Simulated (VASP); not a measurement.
A run of VASP 6.6.1:

File INCAR:

```
SYSTEM = NiH6
  PREC = Accurate
  ENCUT = 690
  EDIFF = 1E-7
  ISMEAR = 0
  SIGMA = 0.1
  LREAL = .False.
  LASPH = .True.
  NELM = 120
  ALGO = Normal
  ISIF = 3
  LWAVE = .False.
  LCHARG = .False.
  GGA = PE
  IBRION = 2
  NSW = 100
  EDIFFG = -0.01
  GGA_COMPAT = .False.
  NELMIN = 4
```

Contents of KPOINTS:

```
regular mesh
0
Gamma
  10 10 10
  0 0 0
```

File POSCAR:

```
NiH6
1.0
    3.6704287058      0.0000000000      0.0000000000
    0.0000000000      3.6704287058      0.0000000000
    0.0000000000      0.0000000000      3.6704287058
Ni H
1 6
Direct
    0.0000000000      0.0000000000      0.0000000000
    0.5000000000      0.5000000000      0.1052335378
    0.5000000000      0.5000000000      0.8947664622
    0.1052335378      0.5000000000      0.5000000000
    0.8947664622      0.5000000000      0.5000000000
    0.5000000000      0.1052335378      0.5000000000
    0.5000000000      0.8947664622      0.5000000000
```

Potentials or basis: VASP PAW PBE potentials, release 64 (Ni_sv_GW, H).

Launch:

```console
$ cat potpaw_PBE.64/Ni_sv_GW/POTCAR potpaw_PBE.64/H/POTCAR > POTCAR
$ mpirun -np 1 vasp_std > vasp.out
```

Hardware: 1 thread of Intel(R) Xeon(R) Platinum 8488C (Sapphire Rapids), on a shared host.

Estimate the wall time of this run.

Wall time 9.7 min on 1 thread of Intel(R) Xeon(R) Platinum 8488C (Sapphire Rapids) (shared host), peak memory 0.25 GiB. Counts: scf iterations 153, k points 56, ion steps 16.
